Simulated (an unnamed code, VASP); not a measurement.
## Two plane-wave programs on GaN

```
Ga N
1.0
     9.56700    0.00000    0.00000
     0.00000   10.37000    0.00000
     0.00000    0.00000   21.94410
Ga N
36 36
Direct
  0.16667 0.00000 0.11393
  0.00000 0.25000 0.15588
  0.00000 0.00621 0.24157
  0.16667 0.25705 0.28128
  0.16668 0.00419 0.37118
  0.00001 0.27100 0.39732
  0.16667 0.50000 0.11393
  0.00000 0.75000 0.15588
  0.00001 0.50621 0.24156
  0.16666 0.75703 0.28128
  0.16666 0.50420 0.37119
  0.99999 0.77109 0.39734
  0.50000 0.00000 0.11393
  0.33333 0.25000 0.15588
  0.33334 0.00621 0.24157
  0.50000 0.25703 0.28128
  0.50001 0.00420 0.37119
  0.33334 0.27104 0.39732
  0.50000 0.50000 0.11393
  0.33333 0.75000 0.15588
  0.33333 0.50621 0.24156
  0.50000 0.75704 0.28128
  0.50000 0.50420 0.37118
  0.33334 0.77105 0.39732
  0.83333 0.00000 0.11393
  0.66667 0.25000 0.15588
  0.66667 0.00621 0.24157
  0.83333 0.25704 0.28128
  0.83332 0.00420 0.37119
  0.66668 0.27108 0.39732
  0.83333 0.50000 0.11393
  0.66667 0.75000 0.15588
  0.66667 0.50621 0.24156
  0.83334 0.75703 0.28128
  0.83336 0.50419 0.37118
  0.66667 0.77102 0.39732
  0.16667 0.18850 0.11393
  0.00000 0.43850 0.15588
  0.00000 0.19331 0.24269
  0.16667 0.44460 0.28222
  0.16668 0.19184 0.36865
  0.00001 0.44520 0.40854
  0.16667 0.68850 0.11393
  0.00000 0.93850 0.15588
  0.00000 0.69331 0.24268
  0.16667 0.94457 0.28222
  0.16665 0.69186 0.36867
  0.00000 0.94530 0.40856
  0.50000 0.18850 0.11393
  0.33333 0.43850 0.15588
  0.33333 0.19331 0.24269
  0.50001 0.44458 0.28222
  0.50002 0.19186 0.36866
  0.33334 0.44523 0.40853
  0.50000 0.68850 0.11393
  0.33333 0.93850 0.15588
  0.33333 0.69331 0.24269
  0.50001 0.94459 0.28222
  0.49999 0.69185 0.36865
  0.33335 0.94525 0.40855
  0.83333 0.18850 0.11393
  0.66667 0.43850 0.15588
  0.66667 0.19331 0.24268
  0.83334 0.44459 0.28222
  0.83332 0.19185 0.36865
  0.66667 0.44528 0.40854
  0.83333 0.68850 0.11393
  0.66667 0.93850 0.15588
  0.66667 0.69331 0.24269
  0.83334 0.94458 0.28222
  0.83335 0.69185 0.36866
  0.66667 0.94521 0.40854
```

Alike in both runs: task single point; functional revPBE; dispersion D3(BJ); k mesh 1 × 1 × 1; occupations gaussian, width 0.03 eV; no spin polarisation.

```csv
,VASP,unnamed code
version,VASP 6.6.1,unnamed code
potentials or method,"VASP PAW PBE potentials, release 64 (Ga_d, N)","scalar-relativistic, plane waves, PAW"
plane-wave cutoff (eV),520,420
valence electrons in the cell,648,648
```

The unnamed code gave:

- rms of the force components (eV/Å): 0.508

Question: Which values does VASP return?

Answer: rms of the force components (eV/Å): 0.510.

VASP's potentials were made for PBE, not for revPBE. The unnamed code's warnings: near symmetry operation missed by atoms.

Cost of the runs:

|  | VASP | unnamed code |
| --- | --- | --- |
| wall time | not given | 20 s |
| run on | 1 core | 8 threads |
| processor | Intel Xeon 8259CL | Intel Xeon at 2.5 GHz (Skylake/Cascade Lake) |
| launch command | `mpirun -np 1 vasp_gam > vasp.out` | `dft run input.yaml --threads 8 --pin off --max-ram 15360MiB --backend cpu --events-out ev --progress --plain --runs-dir out` |

Each time is that of a single run on a host shared with other jobs, which can slow it. A time includes anything else that the run computed. The unnamed code was a development build. These times show the scale of the cost.
